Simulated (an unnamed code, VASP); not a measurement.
**MgH2: VASP beside the unnamed code**

File INCAR:

```
SYSTEM = MgH2
ALGO     = Normal         ! electronic algorithm
EDIFF    = 1E-7           ! SCF threshold, eV
EDIFFG   = -0.08          ! ionic threshold
ENCUT    = 600            ! plane-wave cutoff, eV
GGA      = PE             ! functional
GGA_COMPAT= .False.      
IBRION   = 2              ! ionic algorithm
ISIF     = 3              ! what is computed and relaxed
ISMEAR   = 0              ! smearing method
LASPH    = .True.         ! aspherical terms in the spheres
LCHARG   = .False.        ! write CHGCAR
LREAL    = .False.        ! projectors in reciprocal space
LWAVE    = .False.        ! write WAVECAR
NELM     = 120            ! most SCF steps
NELMIN   = 4            
NSW      = 36             ! ionic steps
PREC     = Accurate       ! precision mode
SIGMA    = 0.15           ! smearing width, eV
```

KPOINTS

```
k-points
0
Gamma
  5 5 5
  0 0 0
```

File POSCAR:

```
MgH2
1.0
    0.0000000000      2.6101326100      2.6101326100
    2.6101326100      0.0000000000      2.6101326100
    2.6101326100      2.6101326100      0.0000000000
Mg H
1 2
Direct
    0.2500000000      0.2500000000      0.2500000000
    0.0000000000      0.0000000000      0.0000000000
    0.7500000000      0.7500000000      0.7500000000
```

Input for the unnamed code:

```yaml
crystal:
  lattice:
    - [0.0, 2.61013261, 2.61013261]
    - [2.61013261, 0.0, 2.61013261]
    - [2.61013261, 2.61013261, 0.0]
  atoms:
    - { symbol: Mg, position: [0.25, 0.25, 0.25] }
    - { symbol: H, position: [0.0, 0.0, 0.0] }
    - { symbol: H, position: [0.75, 0.75, 0.75] }
basis:
  ecutwfc: 420
kpoints:
  mp_grid: { grid: [5, 5, 5] }
hamiltonian:
  xc: pbe
scf:
  occupations: { method: gaussian, width: 0.15 }
  lower_state_search: "off"
output:
  forces: true
  stress: true
  eigenvalues: true
relax:
  adjacent_minimum: "off"
  f_tol: 0.08
  max_steps: 16
  cell: { stress_tol: 0.8 }
```

Alike in both runs: task relaxation of cell and atoms; functional PBE; k mesh 5 × 5 × 5; occupations gaussian, width 0.15 eV; no spin polarisation.

|  | VASP | unnamed code |
| --- | --- | --- |
| version | VASP 6.6.1 | unnamed code |
| potentials or method | VASP PAW PBE potentials, release 64 (Mg, H), cutoff 600 eV | scalar-relativistic, plane waves, PAW |
| valence electrons in the cell | 4 | 12 |

```tsv
	VASP	unnamed code	unnamed code less VASP
gap on the k mesh at the Fermi level, each at its own relaxed structure (eV)	none	none	-
relaxed volume (Å³/atom)	8.60	8.46	-0.132
relaxed cell length with the largest relative difference (Å)	3.316	3.299	-0.0171
```

A gap of «none» marks a metal or a gap that the smearing closes. VASP's potentials hold 4 valence electrons a cell and the unnamed code's 12, so a difference there can come from the potentials and not from the codes.

The k mesh is coarse, so the values compare programs but aren't converged. Noted on VASP's run: the volume moved by over 15 %.

Time and hardware:

|  | VASP | unnamed code |
| --- | --- | --- |
| wall time | not given | 3.3 s |
| run on | 1 core | 1 thread |
| processor | Intel Xeon Platinum 8488C (Sapphire Rapids) | Arm Neoverse V1 |
| launch command | `mpirun -np 1 vasp_std > vasp.out` | `dft run input.yaml --threads 1 --pin off --max-ram 2560MiB --backend cpu --events-out ev --progress --plain --runs-dir out` |

Each time is that of a single run on a shared host, so it is rough. The unnamed code's time covers its whole relaxation, of 5 steps. The unnamed code was a development build.
